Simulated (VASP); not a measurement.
# CdI2 (P-3m1) in VASP: single point with r2SCAN

Aim: the single point of CdI2 with r2SCAN.

Program: VASP 6.6.1. These are calculated values, not measurements. Logs are shortened: lines on timing, memory, paths and dates and some standing lists are left out, and cuts for length are marked.

### 1 The cell of the first run

Symmetry: P-3m1, No. 164, trigonal system. The conventional cell has a = 4.417 Å, b = 4.417 Å, c = 6.669 Å, α = 90.00°, β = 90.00°, γ = 120.00°. Within 4.0 Å of Cd (site symmetry -3m) lie 6 I at 3.03 Å. I (site symmetry 3m) has 3 Cd at 3.03 Å within 4.0 Å.

### 2 Single point, r2SCAN (epitaxial xy strain +4.0%)

POSCAR

```
CdI2
1.0
    4.4168891040      0.0000000000      0.0000000000
   -2.2084445520      3.8251381697      0.0000000000
    0.0000000000      0.0000000000      6.6689268677
Cd I
1 2
Direct
    0.0000000000      0.0000000000      0.0000000000
    0.3333333333      0.6666666667      0.2467511237
    0.6666666667      0.3333333333      0.7532488763
```

INCAR.step1

```
PREC     = Accurate       # precision mode
ENCUT    = 550            # plane-wave cutoff, eV
ISMEAR   = 0              # smearing method
SIGMA    = 0.01           # smearing width, eV
LREAL    = False          # projectors in reciprocal space
LASPH    = True           # aspherical terms in the spheres
NELM     = 120            # most SCF steps
NBANDS   = 20             # bands
GGA      = PE             # functional
ALGO     = Normal         # electronic algorithm
EDIFF    = 1E-5           # SCF threshold, eV
LWAVE    = True           # write WAVECAR
LCHARG   = False          # write CHGCAR
GGA_COMPAT= False
```

INCAR.step2

```
PREC     = Accurate       # precision mode
ENCUT    = 550            # plane-wave cutoff, eV
EDIFF    = 1E-6           # SCF threshold, eV
ISMEAR   = 0              # smearing method
SIGMA    = 0.01           # smearing width, eV
LREAL    = False          # projectors in reciprocal space
LASPH    = True           # aspherical terms in the spheres
NELM     = 120            # most SCF steps
ALGO     = Normal         # electronic algorithm
ISIF     = 2              # what is computed and relaxed
LWAVE    = False          # write WAVECAR
LCHARG   = True           # write CHGCAR
METAGGA  = R2SCAN         # meta-GGA
LMIXTAU  = True         
LELF     = True           # ELF
LVHAR    = True         
NBANDS   = 20             # bands
ISTART   = 1            
GGA_COMPAT= False
```

KPOINTS

```
Automatic mesh
0
Gamma
  12 12 4
```

Potentials or basis: VASP PAW PBE potentials, release 64 (Cd, I).

Started as:

```sh
> cat potpaw_PBE.64/Cd/POTCAR potpaw_PBE.64/I/POTCAR > POTCAR
> cp INCAR.step1 INCAR
> mpirun -np 1 vasp_std > vasp.out
> cp INCAR.step2 INCAR
> mpirun -np 1 vasp_std > vasp.out
```

OUTCAR:

```text
PREC = Accurate
   ENCUT = 550
   EDIFF = 1E-6
   ISMEAR = 0
   LREAL = False
   LASPH = True
   NELM = 120
   ISIF = 2
   METAGGA = R2SCAN
   ISTART = 1

 ion  position               nearest neighbor table
   1  0.000  0.000  0.000-   2 3.03   3 3.03   2 3.03   3 3.03   3 3.03   2 3.03
   2  0.333  0.667  0.247-   1 3.03   1 3.03   1 3.03
   3  0.667  0.333  0.753-   1 3.03   1 3.03   1 3.03

  LATTYP: Found a hexagonal cell.
 ALAT       =     4.4168891040
 C/A-ratio  =     1.5098696641

  Lattice vectors:

 A1 = (   4.4168891040,   0.0000000000,   0.0000000000)
 A2 = (  -2.2084445520,   3.8251381697,   0.0000000000)
 A3 = (   0.0000000000,   0.0000000000,   6.6689268677)

Analysis of symmetry for initial positions (statically):
=====================================================================
 Subroutine PRICEL returns:
 Original cell was already a primitive cell.

 Routine SETGRP: Setting up the symmetry group for a
 hexagonal supercell.

 Subroutine GETGRP returns: Found 12 space group operations
 (whereof 12 operations were pure point group operations)
 out of a pool of 24 trial point group operations.

The static configuration has the point symmetry D_3d.

Analysis of symmetry for dynamics (positions and initial velocities):
=====================================================================
 Subroutine PRICEL returns:
 Original cell was already a primitive cell.

 Routine SETGRP: Setting up the symmetry group for a
 hexagonal supercell.

 Subroutine GETGRP returns: Found 12 space group operations
 (whereof 12 operations were pure point group operations)
 out of a pool of 24 trial point group operations.

The dynamic configuration has the point symmetry D_3d.

 Subroutine INISYM returns: Found 12 space group operations
 (whereof 12 operations are pure point group operations),
 and found     1 'primitive' translations

----------------------------------------------------------------------------------------

                                     Primitive cell

  volume of cell :     112.6729

  direct lattice vectors                    reciprocal lattice vectors
     4.416889104  0.000000000  0.000000000     0.226403692  0.130714232  0.000000000
    -2.208444552  3.825138170  0.000000000     0.000000000  0.261428465  0.000000000
     0.000000000  0.000000000  6.668926868     0.000000000  0.000000000  0.149949163

  length of vectors
     4.416889104  4.416889104  6.668926868     0.261428465  0.261428465  0.149949163

  position of ions in fractional coordinates (direct lattice)
     0.000000000  0.000000000  0.000000000
     0.333333333  0.666666667  0.246751124
     0.666666667  0.333333333  0.753248876

  ion indices of the primitive-cell ions
   primitive index   ion index
                 1           1
                 2           2
                 3           3

----------------------------------------------------------------------------------------

 KPOINTS: Automatic mesh

Automatic generation of k-mesh.
 Grid dimensions read from file:
 generate k-points for:   12   12    4

 Generating k-lattice:

  Cartesian coordinates                     Fractional coordinates (reciprocal lattice)
     0.018866974  0.010892853  0.000000000     0.083333333  0.000000000  0.000000000
     0.000000000  0.021785705  0.000000000     0.000000000  0.083333333  0.000000000
     0.000000000  0.000000000  0.037487291     0.000000000  0.000000000  0.250000000

  Length of vectors
     0.021785705  0.021785705  0.037487291

  Shift w.r.t. Gamma in fractional coordinates (k-lattice)
     0.000000000  0.000000000  0.000000000

 Subroutine IBZKPT returns following result:
 ===========================================

 Found     69 irreducible k-points:

 Following reciprocal coordinates:
            Coordinates               Weight
  0.000000  0.000000  0.000000      1.000000
  0.083333 -0.000000  0.000000      6.000000
  0.166667  0.000000  0.000000      6.000000
  0.250000  0.000000  0.000000      6.000000
  0.333333  0.000000  0.000000      6.000000
  0.416667  0.000000  0.000000      6.000000
[... 16 lines left out ...]
  0.166667  0.000000  0.250000      6.000000
  0.000000  0.166667  0.250000      6.000000
 [... further k-points ...]
   k-points           NKPTS =     69   k-points in BZ     NKDIM =     69   number of bands    NBANDS=     20
   number of dos      NEDOS =    301   number of ions     NIONS =      3
   total plane-waves  NPLWV =  69984
   dimension x,y,z NGX =    36 NGY =   36 NGZ =   54
   dimension x,y,z NGXF=    72 NGYF=   72 NGZF=  108
   ions per type =               1   2
   NGX,Y,Z   is equivalent  to a cutoff of  13.55, 13.55, 13.46 a.u.
   NGXF,Y,Z  is equivalent  to a cutoff of  27.10, 27.10, 26.92 a.u.
 SYSTEM =  unknown system
   PREC   = accura    normal or accurate (medium, high low for compatibility)
   ISTART =      1    job   : 0-new  1-cont  2-samecut
   ICHARG =      0    charge: 1-file 2-atom 10-const
   ISPIN  =      1    spin polarized calculation?
   LNONCOLLINEAR =      F non collinear calculations
   LSORBIT =      F    spin-orbit coupling
   LASPH  =      T    aspherical Exc in radial PAW
   ENCUT  =  550.0 eV  40.42 Ry    6.36 a.u.   8.45  8.45 12.75*2*pi/ulx,y,z
   NELM   =    120;   NELMIN=  2; NELMDL=  0     # of ELM steps
   EDIFF  = 0.1E-05   stopping-criterion for ELM
   LREAL  =      F    real-space projection
   EDIFFG = 0.1E-04   stopping-criterion for IOM
   NSW    =      0    number of steps for IOM
   IBRION =     -1    ionic relax: 0-MD 1-quasi-New 2-CG
   NFREE  =      0    steps in history (QN), initial steepest desc. (CG)
   ISIF   =      2    stress and relaxation
   ISYM   =      2    0-nonsym 1-usesym 2-fastsym
   POTIM  = 0.5000    time-step for ionic-motion
   TEBEG  =    0.0;   TEEND  =   0.0 temperature during run
   PSTRESS=    0.0 pullay stress
   NELECT =      26.0000    total number of electrons
   NUPDOWN=      -1.0000    fix difference up-down
   EMIN   =  10.00;   EMAX   =-10.00  energy-range for DOS
   EFERMI =   0.00;   METHOD = LEGACY
   ISMEAR =     0;   SIGMA  =   0.01  broadening in eV -4-tet -1-fermi 0-gaus
   EFERMI_NEDOS =   21; number of points for ismear=-14 and -15
   IALGO  =     38    algorithm
   IMIX   =      4    mixing-type and parameters
     AMIX     =   0.40;   BMIX     =  1.00
     AMIX_MAG =   1.60;   BMIX_MAG =  1.00
  volume/ion in A,a.u.               =      37.56       253.45
  Fermi-wavevector in a.u.,A,eV,Ry     =   1.004137  1.897543 13.718620  1.008290
  Thomas-Fermi vector in A             =   2.136733
   LORBIT       =      0    0 simple, 1 ext, 2 COOP (PROOUT), +10 PAW based schemes
   METAGGA = R2SCAN    functional components
   LHFCALC =     F    Hartree Fock is set to
   AEXX    =    0.0000 exact exchange contribution
   IVDW    =     0    specifies the selected vdW correction
   LEPSILON=     F    determine dielectric tensor
   LRPA    =     F    only Hartree local field effects (RPA)
 non-spin polarized calculation
 Gauss-broadening in eV      SIGMA  =   0.01
  energy-cutoff  :      550.00
  volume of cell :      112.67
 maximum number of plane-waves:      3338
 NGX is ok and might be reduce to    36

 number of electron      26.0000005 magnetization

 Free energy of the ion-electron system (eV)
  ---------------------------------------------------
  ext. energy  EPLUGINS =         0.00000000
  ---------------------------------------------------
  free energy    TOTEN  =       -71.33072571 eV

  energy without entropy =      -71.33072571  energy(sigma->0) =      -71.33072571

 E-fermi :   1.4452     XC(G=0):  -8.7596

 val. band max:        1.3877358491   @ k =   0.0000   0.0000   0.0000
 cond. band min:       3.9752200292   @ k =   0.0000   0.0000   0.0000
 fundamental gap:      2.5874841801
 Fermi energy:         1.4451684934

 k-point     1 :       0.0000    0.0000    0.0000
  band No.  band energies     occupation
      1     -11.0161      2.00000
      2     -10.2535      2.00000
      3      -6.5617      2.00000
      4      -6.5617      2.00000
      5      -6.4353      2.00000
      6      -6.3727      2.00000
[... 12 lines left out ...]
     19      10.7791      0.00000
     20      10.7791      0.00000

 k-point     2 :       0.0833   -0.0000    0.0000
  band No.  band energies     occupation
      1     -10.9857      2.00000
      2     -10.2551      2.00000
      3      -6.5573      2.00000
      4      -6.5416      2.00000
      5      -6.4301      2.00000
      6      -6.3743      2.00000
[... 12 lines left out ...]
     19      10.5596      0.00000
     20      10.7039      0.00000

 k-point     3 :       0.1667    0.0000    0.0000
  band No.  band energies     occupation
      1     -10.8996      2.00000
      2     -10.2602      2.00000
      3      -6.5466      2.00000
      4      -6.4878      2.00000
      5      -6.4158      2.00000
      6      -6.3768      2.00000
[... 12 lines left out ...]
     19       9.8981      0.00000
     20      10.7542      0.00000

 k-point     4 :       0.2500    0.0000    0.0000
  band No.  band energies     occupation
      1     -10.7729      2.00000
      2     -10.2709      2.00000
      3      -6.5354      2.00000
      4      -6.4355      2.00000
      5      -6.3887      2.00000
      6      -6.3646      2.00000
[... 12 lines left out ...]
     19       9.5495      0.00000
     20      10.9542      0.00000

 k-point     5 :       0.3333    0.0000    0.0000
  band No.  band energies     occupation
      1     -10.6296      2.00000
      2     -10.2906      2.00000
      3      -6.5287      2.00000
      4      -6.4283      2.00000
      5      -6.3717      2.00000
      6      -6.3465      2.00000
[... 12 lines left out ...]
     19       9.9299      0.00000
     20      11.1928      0.00000
[... 353 lines left out ...]
      6      -6.3743      2.00000
[... 12 lines left out ...]
     19      10.3483      0.00000
     20      10.5653      0.00000

 k-point    22 :       0.0000    0.0833    0.2500
  band No.  band energies     occupation
      1     -10.9134      2.00000
      2     -10.3516      2.00000
      3      -6.5573      2.00000
      4      -6.5441      2.00000
      5      -6.4246      2.00000
      6      -6.3744      2.00000
[... 12 lines left out ...]
     19      10.2879      0.00000
     20      10.3623      0.00000

 k-point    23 :       0.1667    0.0000    0.2500
  band No.  band energies     occupation
      1     -10.8300      2.00000
      2     -10.3487      2.00000
      3      -6.5462      2.00000
      4      -6.4921      2.00000
      5      -6.4129      2.00000
      6      -6.3764      2.00000
[... 12 lines left out ...]
     19      10.0161      0.00000
     20      11.0193      0.00000

 k-point    24 :       0.0000    0.1667    0.2500
  band No.  band energies     occupation
      1     -10.8346      2.00000
      2     -10.3421      2.00000
      3      -6.5470      2.00000
      4      -6.4982      2.00000
      5      -6.4105      2.00000
      6      -6.3777      2.00000
[... 12 lines left out ...]
     19      10.0600      0.00000
     20      10.3835      0.00000

 [... further k-points ...]
[... 5 lines left out ...]
  --------------------------------------------------------------------------------------
  -------------------------------------------------------------------------------------
  Total       -0.7341075     -0.7341075      0.5954487      0.0000000      0.0000000      0.0000000
  in kB      -10.4388018    -10.4388018      8.4671130      0.0000000      0.0000000      0.0000000
  external PRESSURE =      -4.1368302 kB  Pullay stress =       0.0000000 kB

 VOLUME and BASIS-vectors are now :
 -----------------------------------------------------------------------------
  energy-cutoff  :      550.00
  volume of cell :      112.67
      direct lattice vectors                 reciprocal lattice vectors
     4.416889104  0.000000000  0.000000000     0.226403692  0.130714232  0.000000000
    -2.208444552  3.825138170  0.000000000     0.000000000  0.261428465  0.000000000
     0.000000000  0.000000000  6.668926868     0.000000000  0.000000000  0.149949163

 POSITION                                       TOTAL-FORCE (eV/Angst)
 -----------------------------------------------------------------------------------
      0.00000      0.00000      0.00000        -0.000000      0.000000     -0.000000
     -0.00000      2.55009      1.64557        -0.000000      0.000000      0.012690
      2.20844      1.27505      5.02336         0.000000     -0.000000     -0.012690
 -----------------------------------------------------------------------------------
    total drift:                                0.000000     -0.000000     -0.000000

  FREE ENERGIE OF THE ION-ELECTRON SYSTEM (eV)
  ---------------------------------------------------
  free  energy   TOTEN  =       -71.3307257108 eV

  energy  without entropy=      -71.3307257108  energy(sigma->0) =      -71.33072571
```

Wall time 16 min (1 thread of Intel Xeon 8259CL, shared host); peak memory 0.39 GiB.

What came out:

```yaml
Free_energy: -71.3307 eV
Pressure: -0.4 GPa
Largest_force: 0.013 eV/Å
Band_gap_on_the_k_mesh: 2.59 eV
```

Forces on the atoms (eV/Å):
```
Cd   0.000  0.000  0.000
I    0.000  0.000  0.013
I    0.000  0.000 -0.013
```

Caveat: the cell differs from its parent crystal (epitaxial xy strain +4.0%); the PAW data sets were made with another functional, which shifts forces and pressure a little; spin-orbit coupling is left out, which moves the levels of the heavy elements. A k mesh can miss the band edges.
